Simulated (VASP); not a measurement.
The system is CdS.

```
CELL_PARAMETERS angstrom
3.63582 0.00000 0.00000
-1.81791 3.14871 0.00000
0.00000 0.00000 5.92638
ATOMIC_POSITIONS crystal
Cd 0.00000 0.00000 0.00000
Cd 0.00000 0.00000 0.50000
S 0.33333 0.66667 0.25000
S 0.66667 0.33333 0.75000
```

| Quantity | Value |
| --- | --- |
| Program | VASP 6.6.1 |
| Task | relaxation of cell and atoms |
| Functional | PBE |
| Potentials or basis | VASP PAW PBE potentials, release 64 (Cd, S) |
| Cutoff | 600 eV |
| k mesh | 12 × 12 × 4 |
| Occupations | fermi-dirac, width 0.02 eV |
| Spin | no spin polarisation |

At the start: pressure 27.1 GPa; volume 16.96 Å³/atom.

Problem. How do energy, volume and symmetry change on relaxing?

Solution. Over 11 steps the energy falls by 293.3 meV/atom and the volume is 21.19 Å³/atom (+24.9 %); space group P6_3/mmc (No. 194, to 0.1 Å) before and after.

Step by step:
| step | energy change (eV) | largest force (eV/Å) | pressure (GPa) | volume (Å³) |
| --- | --- | --- | --- | --- |
| 1 | 0.0000 | 0.0000 | 27.12 | 67.85 |
| 2 | -0.7255 | 0.0000 | -7.99 | 100.10 |
| 3 | -1.1717 | 0.0000 | -0.07 | 84.92 |
| 4 | -1.1714 | 0.0000 | 0.24 | 84.55 |
| 5 | -1.1725 | 0.0000 | 0.24 | 84.51 |
| 6 | -1.1728 | 0.0000 | 0.25 | 84.49 |
| 7 | -1.1730 | 0.0000 | 0.26 | 84.45 |
| 8 | -1.1731 | 0.0000 | -0.16 | 84.95 |
| 9 | -1.1732 | 0.0000 | 0.00 | 84.75 |
| 10 | -1.1732 | 0.0000 | 0.00 | 84.76 |
| 11 | -1.1732 | 0.0000 | 0.00 | 84.76 |

Final structure:
```yaml
crystal:
  lattice:
    - [3.88353, 0.00000, 0.00000]
    - [-1.94176, 3.36323, 0.00000]
    - [0.00000, 0.00000, 6.48973]
  atoms:
    - { symbol: Cd, position: [0.00000, 0.00000, 0.00000] }
    - { symbol: Cd, position: [0.00000, 0.00000, 0.50000] }
    - { symbol: S, position: [0.33333, 0.66667, 0.25000] }
    - { symbol: S, position: [0.66667, 0.33333, 0.75000] }
```

Caveat: the volume moved by over 15 % at a fixed basis, so the end points are rough.

The PBE cell relaxation behind this (4 atoms in its input) took 6.9 min on one MPI rank of Intel Xeon Platinum 8488C (Sapphire Rapids). The command was `mpirun -np 1 vasp_std > vasp.out`. The host was shared with other jobs.
